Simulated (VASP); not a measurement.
# BaTiO3 (P4mm) in VASP: single point with r2SCAN

Aim: the single point of BaTiO3 with r2SCAN.

Everything below comes from runs of VASP 6.6.1. Logs are shortened: lines on timing, memory, paths and dates and some standing lists are left out, and cuts for length are marked.

## 1. The cell of the first run

It takes space group P4mm (No. 99, tetragonal). Conventional cell: a = 4.091 Å, b = 4.091 Å, c = 4.236 Å, α = 90.00°, β = 90.00°, γ = 90.00°. Within 3.8 Å of Ba (site symmetry 4mm) lie 12 O at 2.88 to 3.01 Å and 8 Ti at 3.54 to 3.63 Å. Ti (site symmetry 4mm) has 6 O at 1.88 to 2.36 Å within 2.5 Å. Within 2.5 Å of O (site symmetry 4mm) lie 2 Ti at 1.88 to 2.36 Å. Within 2.7 Å of O (site symmetry 2mm) lie 2 Ti at 2.05 Å.

## 2. Single point, r2SCAN (strain +0.030 along x and y, +0.030 along z)

Input file POSCAR:

```
BaTiO3
1.0
    4.0914863015      0.0000000000      0.0000000000
    0.0000000000      4.0914863015      0.0000000000
    0.0000000000      0.0000000000      4.2357540449
Ba Ti O
1 1 3
Direct
    0.0000000000      0.0000000000      0.9926109041
    0.5000000000      0.5000000000      0.4745255187
    0.5000000000      0.5000000000      0.0315737051
    0.5000000000      0.0000000000      0.5146449361
    0.0000000000      0.5000000000      0.5146449361
```

Input file INCAR.step1:

```
SYSTEM = BaTiO3
PREC = Accurate
ENCUT = 520
ISMEAR = 0
SIGMA = 0.05
LREAL = .False.
LASPH = .True.
NELM = 60
NBANDS = 28
GGA = PE
ALGO = Normal
EDIFF = 1E-4
LWAVE = .True.
LCHARG = .False.
```

Input file INCAR.step2:

```
SYSTEM = BaTiO3
PREC = Accurate
ENCUT = 520
EDIFF = 1E-7
ISMEAR = 0
SIGMA = 0.05
LREAL = .False.
LASPH = .True.
NELM = 60
ALGO = Normal
ISIF = 2
LWAVE = .False.
LCHARG = .True.
METAGGA = R2SCAN
LMIXTAU = .True.
LELF = .True.
LVHAR = .True.
NBANDS = 28
ISTART = 1
```

Input file KPOINTS:

```
regular mesh
0
Gamma
  8 8 8
  0 0 0
```

Potentials or basis: VASP PAW PBE potentials, release 64 (Ba_sv, Ti_sv, O).

On the command line:

```sh
cat potpaw_PBE.64/Ba_sv/POTCAR potpaw_PBE.64/Ti_sv/POTCAR potpaw_PBE.64/O/POTCAR > POTCAR
cp INCAR.step1 INCAR
mpirun -np 1 vasp_std > vasp.out
cp INCAR.step2 INCAR
mpirun -np 1 vasp_std > vasp.out
```

OUTCAR:

```text
SYSTEM = BaTiO3
   PREC = Accurate
   ENCUT = 520
   EDIFF = 1E-7
   ISMEAR = 0
   LREAL = .False.
   LASPH = .True.
   NELM = 60
   ISIF = 2
   METAGGA = R2SCAN
   ISTART = 1

 ion  position               nearest neighbor table
   1  0.000  0.000  0.993-   4 2.88   5 2.88   5 2.88   4 2.88   3 2.90   3 2.90   3 2.90   3 2.90
                             4 3.01   5 3.01   5 3.01   4 3.01   2 3.54   2 3.54   2 3.54   2 3.54
   2  0.500  0.500  0.475-   3 1.88   4 2.05   5 2.05   4 2.05   5 2.05   3 2.36   1 3.54   1 3.54
                             1 3.54   1 3.54   1 3.63   1 3.63   1 3.63   1 3.63
   3  0.500  0.500  0.032-   2 1.88   2 2.36   1 2.90   1 2.90   1 2.90   1 2.90
   4  0.500  0.000  0.515-   2 2.05   2 2.05   1 2.88   1 2.88   1 3.01   1 3.01
   5  0.000  0.500  0.515-   2 2.05   2 2.05   1 2.88   1 2.88   1 3.01   1 3.01

  LATTYP: Found a simple tetragonal cell.
 ALAT       =     4.0914863015
 C/A-ratio  =     1.0352604733

  Lattice vectors:

 A1 = (   4.0914863015,   0.0000000000,   0.0000000000)
 A2 = (   0.0000000000,   4.0914863015,   0.0000000000)
 A3 = (   0.0000000000,   0.0000000000,   4.2357540449)

Analysis of symmetry for initial positions (statically):
=====================================================================
 Subroutine PRICEL returns:
 Original cell was already a primitive cell.

 Routine SETGRP: Setting up the symmetry group for a
 simple tetragonal supercell.

 Subroutine GETGRP returns: Found  8 space group operations
 (whereof  8 operations were pure point group operations)
 out of a pool of 16 trial point group operations.

The static configuration has the point symmetry C_4v.

Analysis of symmetry for dynamics (positions and initial velocities):
=====================================================================
 Subroutine PRICEL returns:
 Original cell was already a primitive cell.

 Routine SETGRP: Setting up the symmetry group for a
 simple tetragonal supercell.

 Subroutine GETGRP returns: Found  8 space group operations
 (whereof  8 operations were pure point group operations)
 out of a pool of 16 trial point group operations.

The dynamic configuration has the point symmetry C_4v.

 Subroutine INISYM returns: Found  8 space group operations
 (whereof  8 operations are pure point group operations),
 and found     1 'primitive' translations

----------------------------------------------------------------------------------------
[... 99 lines left out ...]
   EDIFF  = 0.1E-06   stopping-criterion for ELM
   LREAL  =      F    real-space projection
   EDIFFG = 0.1E-05   stopping-criterion for IOM
   NSW    =      0    number of steps for IOM
   IBRION =     -1    ionic relax: 0-MD 1-quasi-New 2-CG
   NFREE  =      0    steps in history (QN), initial steepest desc. (CG)
   ISIF   =      2    stress and relaxation
   ISYM   =      2    0-nonsym 1-usesym 2-fastsym
   POTIM  = 0.5000    time-step for ionic-motion
   TEBEG  =    0.0;   TEEND  =   0.0 temperature during run
   PSTRESS=    0.0 pullay stress
   NELECT =      40.0000    total number of electrons
   NUPDOWN=      -1.0000    fix difference up-down
   EMIN   =  10.00;   EMAX   =-10.00  energy-range for DOS
   EFERMI =   0.00;   METHOD = LEGACY
   ISMEAR =     0;   SIGMA  =   0.05  broadening in eV -4-tet -1-fermi 0-gaus
   EFERMI_NEDOS =   21; number of points for ismear=-14 and -15
   IALGO  =     38    algorithm
   IMIX   =      4    mixing-type and parameters
     AMIX     =   0.40;   BMIX     =  1.00
     AMIX_MAG =   1.60;   BMIX_MAG =  1.00
  volume/ion in A,a.u.               =      14.18        95.70
  Fermi-wavevector in a.u.,A,eV,Ry     =   1.352687  2.556207 24.895410  1.829761
  Thomas-Fermi vector in A             =   2.480005
   LORBIT       =      0    0 simple, 1 ext, 2 COOP (PROOUT), +10 PAW based schemes
   METAGGA = R2SCAN    functional components
   LHFCALC =     F    Hartree Fock is set to
   AEXX    =    0.0000 exact exchange contribution
   IVDW    =     0    specifies the selected vdW correction
   LEPSILON=     F    determine dielectric tensor
   LRPA    =     F    only Hartree local field effects (RPA)
 non-spin polarized calculation
 Gauss-broadening in eV      SIGMA  =   0.05
  energy-cutoff  :      520.00
  volume of cell :       70.91
 maximum number of plane-waves:      1936
   NGX = 15   NGY = 15   NGZ = 15

 number of electron      40.0000001 magnetization

 Free energy of the ion-electron system (eV)
  ---------------------------------------------------
  ext. energy  EPLUGINS =         0.00000000
  ---------------------------------------------------
  free energy    TOTEN  =       -74.06973740 eV

  energy without entropy =      -74.06973740  energy(sigma->0) =      -74.06973740

 E-fermi :   3.2183     XC(G=0): -11.3383

 val. band max:        2.9428066972   @ k =   0.5000   0.5000   0.5000
 cond. band min:       4.9358176036   @ k =   0.0000   0.0000   0.0000
 fundamental gap:      1.9930109064
 Fermi energy:         3.2182563564

 k-point     1 :       0.0000    0.0000    0.0000
  band No.  band energies     occupation
      1     -56.2562      2.00000
      2     -31.4559      2.00000
      3     -31.3668      2.00000
      4     -31.3668      2.00000
      5     -22.9967      2.00000
      6     -14.8431      2.00000
[... 733 lines left out ...]
     27      10.8561      0.00000
     28      11.6730      0.00000

 [... further k-points ...]

------------------------ aborting loop because EDIFF is reached ----------------------------------------

  FORCE on cell =-STRESS in cart. coord.  units (eV):
  Direction    XX          YY          ZZ          XY          YZ          ZX
  --------------------------------------------------------------------------------------
  -------------------------------------------------------------------------------------
  Total       -5.0600159     -5.0600159     -4.9196403      0.0000000      0.0000000      0.0000000
  in kB     -114.3324537   -114.3324537   -111.1606289      0.0000000      0.0000000      0.0000000
  external PRESSURE =    -113.2751787 kB  Pullay stress =       0.0000000 kB

 VOLUME and BASIS-vectors are now :
 -----------------------------------------------------------------------------
  energy-cutoff  :      520.00
  volume of cell :       70.91
      direct lattice vectors                 reciprocal lattice vectors
     4.091486301  0.000000000  0.000000000     0.244409959  0.000000000  0.000000000
     0.000000000  4.091486301  0.000000000     0.000000000  0.244409959  0.000000000
     0.000000000  0.000000000  4.235754045     0.000000000  0.000000000  0.236085474

 POSITION                                       TOTAL-FORCE (eV/Angst)
 -----------------------------------------------------------------------------------
      0.00000      0.00000      4.20446        -0.000000     -0.000000     -0.051290
      2.04574      2.04574      2.00997        -0.000000      0.000000     -0.631890
      2.04574      2.04574      0.13374        -0.000000     -0.000000      0.821962
      2.04574      0.00000      2.17991        -0.000000     -0.000000     -0.069391
      0.00000      2.04574      2.17991         0.000000      0.000000     -0.069391
 -----------------------------------------------------------------------------------
    total drift:                                0.000000      0.000000     -0.004110

  FREE ENERGIE OF THE ION-ELECTRON SYSTEM (eV)
  ---------------------------------------------------
  free  energy   TOTEN  =       -74.0697374012 eV

  energy  without entropy=      -74.0697374012  energy(sigma->0) =      -74.06973740
```

It took 3.8 min on 1 thread of AMD EPYC 9R45 (Zen 5), shared host; peak memory 0.25 GiB.

What came out:

| Property | Result |
| --- | --- |
| Free energy | -74.0697 eV |
| Pressure | -11.3 GPa |
| Largest force | 0.822 eV/Å |
| Band gap on the k mesh | 1.99 eV (least direct gap 2.51 eV) |

Forces on the atoms (eV/Å):
```
Ba   0.000  0.000 -0.051
Ti   0.000  0.000 -0.632
O    0.000  0.000  0.822
O    0.000  0.000 -0.069
O    0.000  0.000 -0.069
```

Stress tensor (GPa, compression positive):
```
-11.43   0.00   0.00
  0.00 -11.43   0.00
  0.00   0.00 -11.12
```

Levels at points of the mesh, in eV from the valence-band top:
| k point | band 17 | band 18 | band 19 | band 20 | band 21 | band 22 | band 23 | band 24 |
| --- | --- | --- | --- | --- | --- | --- | --- | --- |
| (0.00, 0.00, 0.00) | -1.17 | -0.76 | -0.52 | -0.52 | 1.99 | 2.42 | 2.42 | 3.75 |
| (0.50, 0.00, 0.00) | -1.80 | -1.61 | -1.36 | -1.17 | 2.49 | 3.44 | 3.51 | 3.85 |
| (0.50, 0.50, 0.00) | -2.03 | -1.15 | -1.15 | -0.06 | 3.53 | 3.53 | 3.88 | 4.13 |
| (0.00, 0.00, 0.50) | -1.95 | -1.78 | -0.75 | -0.75 | 2.10 | 3.44 | 3.44 | 3.75 |
| (0.50, 0.00, 0.50) | -1.88 | -1.11 | -1.05 | -0.38 | 3.45 | 3.47 | 3.76 | 4.51 |
| (0.50, 0.50, 0.50) | -2.59 | -0.32 | -0.32 | 0.00 | 3.95 | 3.95 | 4.02 | 6.28 |

Caveat: the cell differs from its parent crystal (strain +0.030 along x and y, +0.030 along z); the cell stands under tension; the PAW data sets were made with another functional, which shifts forces and pressure a little; spin-orbit coupling is left out, which moves the levels of the heavy elements. A k mesh can miss the band edges.
